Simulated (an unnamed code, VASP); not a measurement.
## Two plane-wave programs on BN

Contents of INCAR:

```
  PREC = Accurate
  ENCUT = 520
  EDIFF = 1E-6
  ISMEAR = 0
  SIGMA = 0.05
  LREAL = False
  LASPH = True
  NELM = 100
  ALGO = Normal
  ISIF = 2
  LWAVE = False
  LCHARG = True
  GGA = PE
  IVDW = 12
  LELF = True
  LVHAR = True
  NBANDS = 26
```

File KPOINTS:

```
regular mesh
0
Gamma
  10 10 2
```

File POSCAR:

```
BN
1.0
   -2.5064381127      0.0000000000      0.0000000000
   -1.2532190563     -2.1706390786      0.0000000000
   -0.7519314338      0.0000000000     13.2336949040
B N
4 4
Direct
    0.0708333333      0.3333333333      0.8750000000
    0.2208333333      0.3333333333      0.3750000000
    0.6291666667      0.6666666667      0.1250000000
    0.4791666667      0.6666666667      0.6250000000
    0.2958333333      0.3333333333      0.1250000000
    0.1458333333      0.3333333333      0.6250000000
    0.4041666667      0.6666666667      0.8750000000
    0.5541666667      0.6666666667      0.3750000000
```

Input for the unnamed code:

```yaml
crystal:
  lattice:
    - [-2.5064381127, 0.0, 0.0]
    - [-1.2532190563, -2.1706390786, 0.0]
    - [-0.7519314338, 0.0, 13.233694904]
  atoms:
    - { symbol: B, position: [0.0708333333, 0.3333333333, 0.875] }
    - { symbol: B, position: [0.2208333333, 0.3333333333, 0.375] }
    - { symbol: B, position: [0.6291666667, 0.6666666667, 0.125] }
    - { symbol: B, position: [0.4791666667, 0.6666666667, 0.625] }
    - { symbol: "N", position: [0.2958333333, 0.3333333333, 0.125] }
    - { symbol: "N", position: [0.1458333333, 0.3333333333, 0.625] }
    - { symbol: "N", position: [0.4041666667, 0.6666666667, 0.875] }
    - { symbol: "N", position: [0.5541666667, 0.6666666667, 0.375] }
basis:
  ecutwfc: 420
kpoints:
  mp_grid: { grid: [10, 10, 2] }
hamiltonian:
  xc: pbe
  dispersion: d3bj
scf:
  occupations: { method: gaussian, width: 0.05 }
output:
  forces: true
  stress: true
  eigenvalues: true
```

Alike in both runs: task single point; functional PBE; dispersion D3(BJ); k mesh 10 × 10 × 2; occupations gaussian, width 0.05 eV; no spin polarisation.

|  | VASP | unnamed code |
| --- | --- | --- |
| version | VASP 6.6.1 | unnamed code |
| potentials or method | VASP PAW PBE potentials, release 64 (B, N) | scalar-relativistic, plane waves, PAW |
| plane-wave cutoff (eV) | 520 | 420 |
| valence electrons in the cell | 32 | 32 |

The unnamed code gave:

- gap on the k mesh at the Fermi level (eV): 3.93
- least direct gap on the mesh (eV): 4.29
- pressure (GPa): 0.0
- traceless stress, the component that is largest in VASP (GPa): 0.14
- rms of the force components (eV/Å): 0.012

Task: What did VASP give for the same quantities?

Result: gap on the k mesh at the Fermi level (eV): 3.93; least direct gap on the mesh (eV): 4.29; pressure (GPa): 0.1; traceless stress, the component that is largest in VASP (GPa): 0.15; rms of the force components (eV/Å): 0.012.

Atom by atom the forces differ by 0.000 eV/Å (rms over components).

Cost of the runs:

|  | unnamed code | VASP |
| --- | --- | --- |
| wall time | 4.4 s | not given |
| run on | 2 threads | 1 core |
| processor | Arm Neoverse V1 | Intel Xeon 6975P-C (Granite Rapids) |
| launch command | `dft run input.yaml --threads 2 --pin off --max-ram 5120MiB --backend cpu --events-out ev --progress --plain --runs-dir out` | `mpirun -np 1 vasp_std > vasp.out` |

Each run was timed once on a shared host, so it is rough. A time includes anything else that the run computed. The unnamed code was a development build.
